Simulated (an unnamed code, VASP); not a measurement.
**CuGe in VASP and in the unnamed code**

File INCAR:

```
PREC = Accurate
ENCUT = 600
EDIFF = 1E-7
ISMEAR = 0
SIGMA = 0.1
LREAL = False
LASPH = True
NELM = 80
ALGO = Normal
ISIF = 3
LWAVE = False
LCHARG = False
GGA = PE
IBRION = 2
NSW = 100
EDIFFG = -0.01
```

Contents of KPOINTS:

```
regular mesh
0
Gamma
  14 14 12
```

Contents of POSCAR:

```
CuGe
1.0
    2.8152492938      0.0000000000      0.0000000000
    0.0000000000      2.8152492938      0.0000000000
    0.0000000000      0.0000000000      3.8050299627
Cu Ge
1 1
Direct
    0.5000000000      0.5000000000      0.5000000000
    0.0000000000      0.0000000000      0.0000000000
```

Input for the unnamed code:

```yaml
crystal:
  lattice:
    - [2.8152492938, 0.0, 0.0]
    - [0.0, 2.8152492938, 0.0]
    - [0.0, 0.0, 3.8050299627]
  atoms:
    - { symbol: Cu, position: [0.5, 0.5, 0.5] }
    - { symbol: Ge, position: [0.0, 0.0, 0.0] }
basis:
  ecutwfc: 420
kpoints:
  mp_grid: { grid: [14, 14, 12] }
hamiltonian:
  xc: pbe
scf:
  occupations: { method: gaussian, width: 0.1 }
output:
  forces: true
  stress: true
  eigenvalues: true
relax:
  adjacent_minimum: "off"
  f_tol: 0.01
  max_steps: 80
  cell: { stress_tol: 0.05 }
```

Alike in both runs: task relaxation of cell and atoms; functional PBE; k mesh 14 × 14 × 12; occupations gaussian, width 0.1 eV; no spin polarisation.

|  | VASP | unnamed code |
| --- | --- | --- |
| version | VASP 6.6.1 | unnamed code |
| potentials or method | VASP PAW PBE potentials, release 64 (Cu, Ge_d) | scalar-relativistic, plane waves, PAW |
| plane-wave cutoff (eV) | 600 | 420 |
| valence electrons in the cell | 25 | 33 |

```tsv
	VASP	unnamed code	unnamed code less VASP
gap on the k mesh at the Fermi level, each at its own relaxed structure (eV)	none	none	-
relaxed volume (Å³/atom)	15.11	15.07	-0.040
relaxed length of the cell vector where the two differ most in proportion (Å)	3.751	3.746	-0.0050
```

A gap of «none» marks a metal or a gap that the smearing closes. VASP's potentials hold 25 valence electrons a cell and the unnamed code's 33, so a difference there can come from the potentials and not from the codes.
